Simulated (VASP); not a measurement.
# LiNbO3 in VASP: notebook, part 2 of 2

VASP 6.6.1. Earlier steps stand in the parts before.

### Step 3. Single point, PBE

The input, INCAR:

```
  ALGO = Normal
  EDIFF = 1E-7
  ENCUT = 520
  GGA = PE
  ISIF = 2
  ISMEAR = 0
  LASPH = True
  LCHARG = True
  LELF = True
  LREAL = Auto
  LVHAR = True
  LWAVE = False
  NBANDS = 318
  NELM = 80
  PREC = Accurate
  SIGMA = 0.01
```

The input, KPOINTS:

```
k-points
0
Gamma
  1 1 1
```

The input, POSCAR:

```
LiNbO3
1.0
    5.1899002718      2.9963903190      9.3444465000
   -5.1899002718      2.9963903190      9.3444465000
    0.0000000000     -5.9927806380      9.3444465000
Li Nb O
16 16 48
Direct
    0.3592319430      0.3592319430      0.3592319430
    0.1092319430      0.1092319430      0.1092319430
    0.3592319430      0.3592319430      0.8592319430
    0.1092319430      0.1092319430      0.6092319430
    0.3592319430      0.8592319430      0.3592319430
    0.1092319430      0.6092319430      0.1092319430
    0.3592319430      0.8592319430      0.8592319430
    0.1092319430      0.6092319430      0.6092319430
    0.8592319430      0.3592319430      0.3592319430
    0.6092319430      0.1092319430      0.1092319430
    0.8592319430      0.3592319430      0.8592319430
    0.6092319430      0.1092319430      0.6092319430
    0.8592319430      0.8592319430      0.3592319430
    0.6092319430      0.6092319430      0.1092319430
    0.8592319430      0.8592319430      0.8592319430
    0.6092319430      0.6092319430      0.6092319430
    0.4992598063      0.4992598063      0.4992598063
    0.2492598063      0.2492598063      0.2492598063
    0.4992598063      0.4992598063      0.9992598063
    0.2492598063      0.2492598063      0.7492598063
    0.4992598063      0.9992598063      0.4992598063
    0.2492598063      0.7492598063      0.2492598063
    0.4992598063      0.9992598063      0.9992598063
    0.2492598063      0.7492598063      0.7492598063
    0.9992598063      0.4992598063      0.4992598063
    0.7492598063      0.2492598063      0.2492598063
    0.9992598063      0.4992598063      0.9992598063
    0.7492598063      0.2492598063      0.7492598063
    0.9992598063      0.9992598063      0.4992598063
    0.7492598063      0.7492598063      0.2492598063
    0.9992598063      0.9992598063      0.9992598063
    0.7492598063      0.7492598063      0.7492598063
    0.1399505052      0.3207579546      0.4448922960
    0.3207579546      0.4448922960      0.1399505052
    0.4448922960      0.1399505052      0.3207579546
    0.1948922960      0.0707579546      0.3899505052
    0.3899505052      0.1948922960      0.0707579546
    0.0707579546      0.3899505052      0.1948922960
    0.1399505052      0.3207579546      0.9448922960
    0.3207579546      0.4448922960      0.6399505052
    0.4448922960      0.1399505052      0.8207579546
    0.1948922960      0.0707579546      0.8899505052
    0.3899505052      0.1948922960      0.5707579546
    0.0707579546      0.3899505052      0.6948922960
    0.1399505052      0.8207579546      0.4448922960
    0.3207579546      0.9448922960      0.1399505052
    0.4448922960      0.6399505052      0.3207579546
    0.1948922960      0.5707579546      0.3899505052
    0.3899505052      0.6948922960      0.0707579546
    0.0707579546      0.8899505052      0.1948922960
    0.1399505052      0.8207579546      0.9448922960
    0.3207579546      0.9448922960      0.6399505052
    0.4448922960      0.6399505052      0.8207579546
    0.1948922960      0.5707579546      0.8899505052
    0.3899505052      0.6948922960      0.5707579546
    0.0707579546      0.8899505052      0.6948922960
    0.6399505052      0.3207579546      0.4448922960
    0.8207579546      0.4448922960      0.1399505052
    0.9448922960      0.1399505052      0.3207579546
    0.6948922960      0.0707579546      0.3899505052
    0.8899505052      0.1948922960      0.0707579546
    0.5707579546      0.3899505052      0.1948922960
    0.6399505052      0.3207579546      0.9448922960
    0.8207579546      0.4448922960      0.6399505052
    0.9448922960      0.1399505052      0.8207579546
    0.6948922960      0.0707579546      0.8899505052
    0.8899505052      0.1948922960      0.5707579546
    0.5707579546      0.3899505052      0.6948922960
    0.6399505052      0.8207579546      0.4448922960
    0.8207579546      0.9448922960      0.1399505052
    0.9448922960      0.6399505052      0.3207579546
    0.6948922960      0.5707579546      0.3899505052
    0.8899505052      0.6948922960      0.0707579546
    0.5707579546      0.8899505052      0.1948922960
    0.6399505052      0.8207579546      0.9448922960
    0.8207579546      0.9448922960      0.6399505052
    0.9448922960      0.6399505052      0.8207579546
    0.6948922960      0.5707579546      0.8899505052
    0.8899505052      0.6948922960      0.5707579546
    0.5707579546      0.8899505052      0.6948922960
```

Potentials or basis: VASP PAW PBE potentials, release 64 (Li_sv, Nb_sv, O).

Started as:

```sh
$ cat potpaw_PBE.64/Li_sv/POTCAR potpaw_PBE.64/Nb_sv/POTCAR potpaw_PBE.64/O/POTCAR > POTCAR
$ mpirun -np 1 vasp_gam > vasp.out
```

OUTCAR:

```text
EDIFF = 1E-7
   ENCUT = 520
   GGA = PE
   ISIF = 2
   ISMEAR = 0
   LASPH = True
   LREAL = Auto
   NELM = 80
   PREC = Accurate

 ion  position               nearest neighbor table
   1  0.359  0.359  0.359-  48 2.08  43 2.08  62 2.08  35 2.26  33 2.26  34 2.26
   2  0.109  0.109  0.109-  46 2.08  59 2.08  39 2.08  61 2.26  50 2.26  42 2.26
   3  0.359  0.359  0.859-  54 2.08  37 2.08  68 2.08  41 2.26  39 2.26  40 2.26
   4  0.109  0.109  0.609-  52 2.08  65 2.08  33 2.08  67 2.26  56 2.26  36 2.26
   5  0.359  0.859  0.359-  36 2.08  55 2.08  74 2.08  47 2.26  45 2.26  46 2.26
   6  0.109  0.609  0.109-  34 2.08  71 2.08  51 2.08  73 2.26  38 2.26  54 2.26
[... 81 lines left out ...]
 A1 = (   5.1899002718,   2.9963903190,   9.3444465000)
 A2 = (  -5.1899002718,   2.9963903190,   9.3444465000)
 A3 = (   0.0000000000,  -5.9927806380,   9.3444465000)

Analysis of symmetry for initial positions (statically):
=====================================================================
 Subroutine PRICEL returns following result:

  LATTYP: Found a trigonal (rhomboedric) cell.
 ALAT       =     5.5504977292
 COS(alpha) =     0.5628563533

[... 192 lines left out ...]
      1     -50.8978      2.00000
      2     -50.8933      2.00000
      3     -50.8933      2.00000
      4     -50.8933      2.00000
      5     -50.8912      2.00000
      6     -50.8912      2.00000
[... 276 lines left out ...]
    283       7.1387      0.00000
    284       7.4483      0.00000
 [bands above 284 left out]

------------------------ aborting loop because EDIFF is reached ----------------------------------------

  FORCE on cell =-STRESS in cart. coord.  units (eV):
  Direction    XX          YY          ZZ          XY          YZ          ZX
  --------------------------------------------------------------------------------------
  -------------------------------------------------------------------------------------
  Total       -0.9691081     -0.9691081      0.0790775      0.0000000      0.0000000      0.0000000
  in kB       -1.7808223     -1.7808223      0.1453119      0.0000000      0.0000000      0.0000000
  external PRESSURE =      -1.1387776 kB  Pullay stress =       0.0000000 kB

 VOLUME and BASIS-vectors are now :
 -----------------------------------------------------------------------------
  energy-cutoff  :      520.00
  volume of cell :      871.89
      direct lattice vectors                 reciprocal lattice vectors
     5.189900272  2.996390319  9.344446500     0.096340965  0.055622482  0.035671811
    -5.189900272  2.996390319  9.344446500    -0.096340965  0.055622482  0.035671811
     0.000000000 -5.992780638  9.344446500     0.000000000 -0.111244964  0.035671811

 POSITION                                       TOTAL-FORCE (eV/Angst)
 -----------------------------------------------------------------------------------
      0.00000      0.00000     10.07047         0.000000      0.000000     -0.019742
      0.00000      0.00000      3.06214         0.000000      0.000000     -0.019742
      0.00000     -2.99639     14.74269         0.000000      0.000000     -0.019742
      0.00000     -2.99639      7.73436         0.000000      0.000000     -0.019742
     -2.59495      1.49820     14.74269         0.000000      0.000000     -0.019742
     -2.59495      1.49820      7.73436         0.000000      0.000000     -0.019742
[... 72 lines left out ...]
      1.01233      1.32838     20.14290         0.002958     -0.000272     -0.002676
     -1.65658      0.21252     20.14290        -0.001243      0.002698     -0.002676
 -----------------------------------------------------------------------------------
    total drift:                               -0.000000      0.000006     -0.043398

  FREE ENERGIE OF THE ION-ELECTRON SYSTEM (eV)
  ---------------------------------------------------
  free  energy   TOTEN  =      -640.0484623457 eV

  energy  without entropy=     -640.0484623457  energy(sigma->0) =     -640.04846235
```

It took 12 min on 1 thread of Intel Xeon 6975P-C (Granite Rapids), shared host; peak memory 1.1 GiB.

Results:

```
Free energy            : -640.0485 eV
Largest force          : 0.028 eV/Å
Band gap on the k mesh : 3.67 eV
```

Forces in eV/Å, atoms in the order of the input:
```
Li   0.000  0.000 -0.020
Li   0.000  0.000 -0.020
Li   0.000  0.000 -0.020
Li   0.000  0.000 -0.020
Li   0.000  0.000 -0.020
Li   0.000  0.000 -0.020
Li   0.000  0.000 -0.020
Li   0.000  0.000 -0.020
Li   0.000  0.000 -0.020
Li   0.000  0.000 -0.020
Li   0.000  0.000 -0.020
Li   0.000  0.000 -0.020
Li   0.000  0.000 -0.020
Li   0.000  0.000 -0.020
Li   0.000  0.000 -0.020
Li   0.000  0.000 -0.020
Nb   0.000  0.000  0.028
Nb   0.000  0.000  0.028
Nb   0.000  0.000  0.028
Nb   0.000  0.000  0.028
Nb   0.000  0.000  0.028
Nb   0.000  0.000  0.028
Nb   0.000  0.000  0.028
Nb   0.000  0.000  0.028
Nb   0.000  0.000  0.028
Nb   0.000  0.000  0.028
Nb   0.000  0.000  0.028
Nb   0.000  0.000  0.028
Nb   0.000  0.000  0.028
Nb   0.000  0.000  0.028
Nb   0.000  0.000  0.028
Nb   0.000  0.000  0.028
O    0.001  0.003 -0.003
O    0.002 -0.002 -0.003
O   -0.003  0.000 -0.003
O   -0.002 -0.002 -0.003
O    0.003  0.000 -0.003
O   -0.001  0.003 -0.003
O    0.001  0.003 -0.003
O    0.002 -0.002 -0.003
O   -0.003  0.000 -0.003
O   -0.002 -0.002 -0.003
O    0.003  0.000 -0.003
O   -0.001  0.003 -0.003
O    0.001  0.003 -0.003
O    0.002 -0.002 -0.003
O   -0.003  0.000 -0.003
O   -0.002 -0.002 -0.003
O    0.003  0.000 -0.003
O   -0.001  0.003 -0.003
O    0.001  0.003 -0.003
O    0.002 -0.002 -0.003
O   -0.003  0.000 -0.003
O   -0.002 -0.002 -0.003
O    0.003  0.000 -0.003
O   -0.001  0.003 -0.003
O    0.001  0.003 -0.003
O    0.002 -0.002 -0.003
O   -0.003  0.000 -0.003
O   -0.002 -0.002 -0.003
O    0.003  0.000 -0.003
O   -0.001  0.003 -0.003
O    0.001  0.003 -0.003
O    0.002 -0.002 -0.003
O   -0.003  0.000 -0.003
O   -0.002 -0.002 -0.003
O    0.003  0.000 -0.003
O   -0.001  0.003 -0.003
O    0.001  0.003 -0.003
O    0.002 -0.002 -0.003
O   -0.003  0.000 -0.003
O   -0.002 -0.002 -0.003
O    0.003  0.000 -0.003
O   -0.001  0.003 -0.003
O    0.001  0.003 -0.003
O    0.002 -0.002 -0.003
O   -0.003  0.000 -0.003
O   -0.002 -0.002 -0.003
O    0.003  0.000 -0.003
O   -0.001  0.003 -0.003
```

Caveat: the k points lie up to 0.73 Å⁻¹ apart; the cutoff is under 1.25 times the usual one of these potentials, so pressure, stress and relaxed cells hold a basis-set (Pulay) error.
